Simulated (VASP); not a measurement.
Input of a VASP 6.6.1 run:

Contents of POSCAR:

```
Ba2HfO4
1.0
    6.3605927017      0.0000000000      0.0000000000
    0.0000000000      6.3605927017      0.0000000000
    0.0000000000      0.0000000000      3.4931891102
Ba Hf O
2 1 4
Direct
    0.5000000000      0.0000000000      0.5000000000
    0.0000000000      0.5000000000      0.5000000000
    0.0000000000      0.0000000000      0.0000000000
    0.2217636981      0.7782363019      0.0000000000
    0.2217636981      0.2217636981      0.0000000000
    0.7782363019      0.7782363019      0.0000000000
    0.7782363019      0.2217636981      0.0000000000
```

INCAR.step1

```
PREC = Accurate
ENCUT = 660
ISMEAR = -1
SIGMA = 0.03
LREAL = F
LASPH = T
NELM = 120
NBANDS = 36
GGA = PE
ALGO = Normal
EDIFF = 1E-5
LWAVE = T
LCHARG = F
GGA_COMPAT = F
```

Contents of INCAR.step2:

```
PREC = Accurate
ENCUT = 660
EDIFF = 1E-6
ISMEAR = -1
SIGMA = 0.03
LREAL = F
LASPH = T
NELM = 120
ALGO = Normal
ISIF = 2
LWAVE = F
LCHARG = F
METAGGA = R2SCAN
LMIXTAU = T
LUSE_VDW = T
IVDW_NL = 2
BPARAM = 11.95
CPARAM = 0.0093
NBANDS = 36
ISTART = 1
GGA_COMPAT = F
```

File KPOINTS:

```
regular mesh
0
Gamma
  4 4 8
```

Potentials or basis: VASP PAW PBE potentials, release 64 (Ba_sv, Hf_pv, O).

Run with:

```sh
$ cat potpaw_PBE.64/Ba_sv/POTCAR potpaw_PBE.64/Hf_pv/POTCAR potpaw_PBE.64/O/POTCAR > POTCAR
$ cp INCAR.step1 INCAR
$ mpirun -np 1 vasp_std > vasp.out
$ cp INCAR.step2 INCAR
$ mpirun -np 1 vasp_std > vasp.out
```

(1) Estimate the largest force.

(2) Estimate the pressure.

(3) What does it give for the band gap on the k mesh?

Answers

(1) 0.152 eV/Å.

(2) 0.7 GPa.

(3) zero (bands 27 and 28 overlap by 0.16 eV).

Caveat: the PAW data sets were made with another functional, which shifts forces and pressure a little; spin-orbit coupling is left out, which moves the levels of the heavy elements.

The VASP run behind this (7 atoms in its input) took 26 min on one MPI rank of virtual AMD Turin. The host was shared with other jobs.
